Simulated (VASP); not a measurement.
# Fe (P6_3/mmc) in VASP: further runs, part 2 of 2

VASP 6.6.1.

### 4 Single point, PBEsol

This run uses another cell than the first one, of 9.83 Å³/atom, 1.136 times its volume.

The input, INCAR:

```
  PREC = Accurate
  ENCUT = 520
  EDIFF = 1E-6
  ISMEAR = -1
  SIGMA = 0.1
  LREAL = False
  LASPH = True
  NELM = 100
  ALGO = Normal
  ISIF = 2
  LWAVE = False
  LCHARG = False
  GGA = PS
  NBANDS = 15
```

The input, KPOINTS:

```
regular mesh
0
Gamma
  17 17 9
```

The input, POSCAR:

```
Fe
1.0
    2.4299880582      0.0000000000      0.0000000000
   -1.2149940291      2.1044313892      0.0000000000
    0.0000000000      0.0000000000      3.8428389674
Fe
2
Direct
    0.3333333333      0.6666666667      0.2500000000
    0.6666666667      0.3333333333      0.7500000000
```

Potentials or basis: VASP PAW PBE potentials, release 64 (Fe).

On the command line:

```bash
$ cat potpaw_PBE.64/Fe/POTCAR > POTCAR
$ mpirun -np 1 vasp_std > vasp.out
```

OUTCAR:

```text
PREC = Accurate
   ENCUT = 520
   EDIFF = 1E-6
   ISMEAR = -1
   LREAL = False
   LASPH = True
   NELM = 100
   ISIF = 2
   GGA = PS

 ion  position               nearest neighbor table
   1  0.333  0.667  0.250-   2 2.38   2 2.38   2 2.38   2 2.38   2 2.38   2 2.38
   2  0.667  0.333  0.750-   1 2.38   1 2.38   1 2.38   1 2.38   1 2.38   1 2.38

  LATTYP: Found a hexagonal cell.
 ALAT       =     2.4299880582
 C/A-ratio  =     1.5814229845

  Lattice vectors:

 A1 = (   2.4299880582,   0.0000000000,   0.0000000000)
 A2 = (  -1.2149940291,   2.1044313892,   0.0000000000)
 A3 = (   0.0000000000,   0.0000000000,   3.8428389674)

Analysis of symmetry for initial positions (statically):
=====================================================================
 Subroutine PRICEL returns:
 Original cell was already a primitive cell.

 Routine SETGRP: Setting up the symmetry group for a
 hexagonal supercell.

 Subroutine GETGRP returns: Found 24 space group operations
 (whereof 12 operations were pure point group operations)
 out of a pool of 24 trial point group operations.

The static configuration has the point symmetry D_3d.
 The point group associated with its full space group is D_6h.

Analysis of symmetry for dynamics (positions and initial velocities):
=====================================================================
 Subroutine PRICEL returns:
 Original cell was already a primitive cell.

 Routine SETGRP: Setting up the symmetry group for a
 hexagonal supercell.

 Subroutine GETGRP returns: Found 24 space group operations
 (whereof 12 operations were pure point group operations)
 out of a pool of 24 trial point group operations.

The dynamic configuration has the point symmetry D_3d.
 The point group associated with its full space group is D_6h.

 Subroutine INISYM returns: Found 24 space group operations
 (whereof 12 operations are pure point group operations),
 and found     1 'primitive' translations

[... 124 lines left out ...]
   LRPA    =     F    only Hartree local field effects (RPA)
 non-spin polarized calculation
  energy-cutoff  :      520.00
  volume of cell :       19.65
 maximum number of plane-waves:       545
 NGX is ok and might be reduce to    18
   NGX =  9   NGY =  9   NGZ = 15

 number of electron      16.0000008 magnetization

 Free energy of the ion-electron system (eV)
  ---------------------------------------------------
  ext. energy  EPLUGINS =         0.00000000
  ---------------------------------------------------
  free energy    TOTEN  =       -17.91091179 eV

  energy without entropy =      -17.82887732  energy(sigma->0) =      -17.86989455

 E-fermi :   7.1622     XC(G=0): -14.1669

 val. band max:        7.1595232153   @ k =   0.2941   0.0000   0.0000
 cond. band min:       7.1651113140   @ k =   0.2941   0.1176   0.2222
 fundamental gap:      0.0055880987
 Fermi energy:         7.1621970931

 k-point     1 :       0.0000    0.0000    0.0000
  band No.  band energies     occupation
      1      -2.0084      2.00000
      2       1.9818      2.00000
      3       5.4150      2.00000
      4       5.4150      2.00000
      5       5.5485      2.00000
      6       5.9099      1.99999
      7       5.9099      1.99999
      8       6.2760      1.99972
      9       6.2760      1.99972
     10       7.6803      0.01118
     11       7.9211      0.00101
     12       7.9211      0.00101
     13      16.2857      0.00000
     14      29.3520      0.00000
[... 401 lines left out ...]
      2       3.3210      2.00000
      3       3.6531      2.00000
      4       3.8425      2.00000
      5       5.1684      2.00000
      6       5.5725      2.00000
      7       5.9916      1.99998
      8       6.6647      1.98628
      9       7.2850      0.45318
     10       7.8389      0.00230
     11       8.1444      0.00011
     12      14.7200      0.00000
     13      16.6950      0.00000
     14      20.9233      0.00000
     15      21.7244      0.00000

 [... further k-points ...]

------------------------ aborting loop because EDIFF is reached ----------------------------------------

  FORCE on cell =-STRESS in cart. coord.  units (eV):
  Direction    XX          YY          ZZ          XY          YZ          ZX
  --------------------------------------------------------------------------------------
  -------------------------------------------------------------------------------------
  Total       -0.0539657     -0.0539657     -0.0552602     -0.0000000      0.0000000      0.0000000
  in kB       -4.3998429     -4.3998429     -4.5053870     -0.0000000      0.0000000      0.0000000
  external PRESSURE =      -4.4350242 kB  Pullay stress =       0.0000000 kB

 VOLUME and BASIS-vectors are now :
 -----------------------------------------------------------------------------
  energy-cutoff  :      520.00
  volume of cell :       19.65
      direct lattice vectors                 reciprocal lattice vectors
     2.429988058  0.000000000  0.000000000     0.411524656  0.237593871  0.000000000
    -1.214994029  2.104431389  0.000000000     0.000000000  0.475187742  0.000000000
     0.000000000  0.000000000  3.842838967     0.000000000  0.000000000  0.260224279

 POSITION                                       TOTAL-FORCE (eV/Angst)
 -----------------------------------------------------------------------------------
     -0.00000      1.40295      0.96071         0.000000      0.000000      0.000000
      1.21499      0.70148      2.88213        -0.000000     -0.000000      0.000000
 -----------------------------------------------------------------------------------
    total drift:                                0.000000     -0.000000     -0.000000

  FREE ENERGIE OF THE ION-ELECTRON SYSTEM (eV)
  ---------------------------------------------------
  free  energy   TOTEN  =       -17.9109117872 eV

  energy  without entropy=      -17.8288773155  energy(sigma->0) =      -17.86989455
```

stdout:

```text
POSCAR found type information on POSCAR Fe
 POSCAR found :  1 types and       2 ions
 scaLAPACK will be used
 -----------------------------------------------------------------------------
|                                                                             |
|                                                                             |
|     You enforced a specific xc type in the INCAR file but a different       |
|     I HOPE YOU KNOW WHAT YOU ARE DOING!                                     |
|                                                                             |
 -----------------------------------------------------------------------------

 LDA part: xc-table for (Slater+PW92), standard interpolation
 POSCAR, INCAR and KPOINTS ok, starting setup
 FFT: planning ... GRIDC
 FFT: planning ... GRID_SOFT
 FFT: planning ... GRID
 WAVECAR not read
 entering main loop
```

Run time: 76 s. Hardware: 1 thread of AMD EPYC 7R13, shared host; peak memory 0.13 GiB.

What came out:

- Free energy: -17.9109 eV
- Pressure: -0.4 GPa
- Band gap on the k mesh: zero (band 8 reaches 8.11 eV, above the bottom of band 9 at 6.12 eV)

Caveat: the PAW data sets were made with another functional, which shifts forces and pressure a little; the run has no spin polarisation. Spin polarisation is off, so any magnetic state and its effect on volume and gap are missing.

### 5 Single point, PBEsol (volume scaled by 1.04)

The input, INCAR:

```
PREC     = Accurate       # precision mode
ENCUT    = 520            # plane-wave cutoff, eV
EDIFF    = 1E-6           # SCF threshold, eV
ISMEAR   = -1             # smearing method
SIGMA    = 0.1            # smearing width, eV
LREAL    = F              # projectors in reciprocal space
LASPH    = T              # aspherical terms in the spheres
NELM     = 60             # most SCF steps
ALGO     = Normal         # electronic algorithm
ISIF     = 2              # what is computed and relaxed
LWAVE    = F              # write WAVECAR
LCHARG   = F              # write CHGCAR
GGA      = PS             # functional
NBANDS   = 15             # bands
```

KPOINTS is that of step 4.

The input, POSCAR:

```
Fe
1.0
    2.4619652523      0.0000000000      0.0000000000
   -1.2309826262      2.1321244517      0.0000000000
    0.0000000000      0.0000000000      3.8934084372
Fe
2
Direct
    0.3333333333      0.6666666667      0.2500000000
    0.6666666667      0.3333333333      0.7500000000
```

On the command line:

```bash
$ cat potpaw_PBE.64/Fe/POTCAR > POTCAR
$ mpirun -np 1 vasp_std > vasp.out
```

It took 78 s on 1 thread of AMD EPYC 7R13, shared host; peak memory 0.13 GiB.

Results (log left out):

```yaml
Free_energy: -17.8796 eV
Pressure: -11.9 GPa
Band_gap_on_the_k_mesh: zero (band 8 reaches 7.60 eV, above the bottom of band 9 at 5.73 eV)
```

Stress tensor (GPa, compression positive):
```
-11.72   0.00   0.00
  0.00 -11.72   0.00
  0.00   0.00 -12.14
```

Levels at points of the mesh, in eV from the Fermi level:
| k point | band 6 | band 7 | band 8 | band 9 | band 10 | band 11 |
| --- | --- | --- | --- | --- | --- | --- |
| (0.00, 0.00, 0.00) | -1.18 | -1.18 | -0.84 | -0.84 | 0.50 | 0.72 |

Caveat: the cell differs from its parent crystal (volume scaled by 1.04); the PAW data sets were made with another functional, which shifts forces and pressure a little; the run has no spin polarisation. Spin polarisation is off, so any magnetic state and its effect on volume and gap are missing.

### 6 The runs side by side

| cell | gap on the mesh (eV) | pressure (GPa) |
| --- | --- | --- |
| a = 2.329, b = 2.329, c = 3.683 Å, angles 90.0, 90.0, 120.0°, 2 atoms | none | 54.5 |
| a = 2.397, b = 2.397, c = 3.791 Å, angles 90.0, 90.0, 120.0°, 2 atoms | none | 13.9 |
| a = 2.430, b = 2.430, c = 3.843 Å, angles 90.0, 90.0, 120.0°, 2 atoms | none | -0.4 |
| a = 2.462, b = 2.462, c = 3.893 Å, angles 90.0, 90.0, 120.0°, 2 atoms | none | -11.9 |

Alike in all rows: task single point; level PBEsol; potentials or basis VASP PAW PBE potentials, release 64 (Fe); no spin polarisation; k mesh 17 × 17 × 9; cutoff (eV) 520; smearing fermi-dirac 0.1 eV.

Caveats: the PAW data sets were made with another functional, which shifts forces and pressure a little; the run has no spin polarisation.

Absolute energies hang on the potentials; compare differences alone.
